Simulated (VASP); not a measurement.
Crystal: Ca2C.

```
C Ca
1.0
     0.00000    3.12858    3.12858
     3.12858    0.00000    3.12858
     3.12858    3.12858    0.00000
C Ca
1 2
Direct
  0.00000 0.00000 0.00000
  0.25000 0.25000 0.25000
  0.75000 0.75000 0.75000
```

Base run:

- Program: VASP 6.6.1
- Functional: LDA
- Potentials or basis: VASP PAW LDA potentials, release 64 (C, Ca_sv)
- Cutoff: 520 eV
- k mesh: 8 × 8 × 8
- Occupations: gaussian, width 0.01 eV
- Spin: no spin polarisation

Its results: band gap on the k mesh 0.19 eV; pressure -3.5 GPa.

The run is repeated on the same cell with these changes: functional from LDA to r2SCAN; potentials or basis from VASP PAW LDA potentials, release 64 (C, Ca_sv) to VASP PAW PBE potentials, release 64 (C, Ca_sv). What comes out?

Band gap on the k mesh 0.40 eV; pressure 0.4 GPa.

Caveats: the structure was generated, so it needn't be the stable form of Ca2C; semilocal functionals underestimate gaps, and a narrow one can read as zero; the cell stands under tension (at least some runs); the PAW data sets were made with another functional, which shifts forces and pressure a little (at least some runs).

A k mesh can miss the band edges.

Wall time of the runs with 3 atoms in the input: LDA single point, 43 s; r2SCAN single point, 3.8 min. They ran on one MPI rank of Intel Xeon Platinum 8488C (Sapphire Rapids). Launch command: `mpirun -np 1 vasp_std > vasp.out`. This isn't a like-for-like benchmark. The hosts were shared with other jobs, which can slow a run.
